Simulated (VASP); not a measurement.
The system is TiSn2.

```
CELL_PARAMETERS angstrom
4.04434 0.00000 0.00000
-2.02217 3.50250 0.00000
0.00000 0.00000 4.36681
ATOMIC_POSITIONS crystal
Ti 0.00000 0.00000 0.00000
Sn 0.33333 0.66667 0.50000
Sn 0.66667 0.33333 0.50000
```

- Program: VASP 6.6.1
- Task: relaxation of cell and atoms
- Functional: PBE
- Potentials or basis: VASP PAW PBE potentials, release 64 (Ti_sv, Sn_d)
- Cutoff: 600 eV
- k mesh: 6 × 6 × 4
- Occupations: gaussian, width 0.1 eV
- Spin: no spin polarisation

At the start: pressure 38.1 GPa; volume 20.62 Å³/atom.

Where does the relaxation end?

Over 16 steps the energy falls by 1735.0 meV/atom and the volume is 22.39 Å³/atom (+8.6 %); space group P6/mmm (No. 191, to 0.1 Å) before and after.

Step by step:
| step | energy change (eV) | largest force (eV/Å) | pressure (GPa) | volume (Å³) |
| --- | --- | --- | --- | --- |
| 1 | 0.0000 | 0.0000 | 38.08 | 61.86 |
| 2 | -0.4089 | 0.0000 | -6.73 | 112.20 |
| 3 | -2.6069 | 0.0000 | -9.82 | 103.56 |
| 4 | -2.9401 | 0.0000 | -6.18 | 94.76 |
| 5 | -3.3344 | 0.0000 | -4.73 | 89.35 |
| 6 | -3.4696 | 0.0000 | -3.67 | 86.39 |
| 7 | -3.4705 | 0.0000 | -3.97 | 86.92 |
| 8 | -3.9243 | 0.0000 | -3.07 | 80.48 |
| 9 | -4.9650 | 0.0000 | 11.05 | 60.19 |
| 10 | -4.7183 | 0.0000 | -0.83 | 70.60 |
| 11 | -5.0837 | 0.0000 | 2.93 | 64.88 |
| 12 | -5.1184 | 0.0000 | 4.54 | 63.69 |
| 13 | -5.1393 | 0.0000 | 1.01 | 67.44 |
| 14 | -5.1938 | 0.0000 | 2.03 | 65.65 |
| 15 | -5.1965 | 0.0000 | -1.51 | 68.58 |
| 16 | -5.2051 | 0.0000 | 0.00 | 67.17 |

Final structure:
```
Ti Sn
1.0
     5.12059    0.00000    0.00000
    -2.56029    4.43456    0.00000
     0.00000    0.00000    2.95783
Ti Sn
1 2
Direct
  0.00000 0.00000 0.00000
  0.33333 0.66667 0.50000
  0.66667 0.33333 0.50000
```

Caveat: a cell axis changed by over 15 % at a fixed basis, so the end point is rough.

Timing: the PBE cell relaxation behind this (3 atoms in its input) took 21 min of wall time on one MPI rank of Intel Xeon 6975P-C (Granite Rapids). Command: `mpirun -np 1 vasp_std > vasp.out`. The host was shared, so the time is rough.
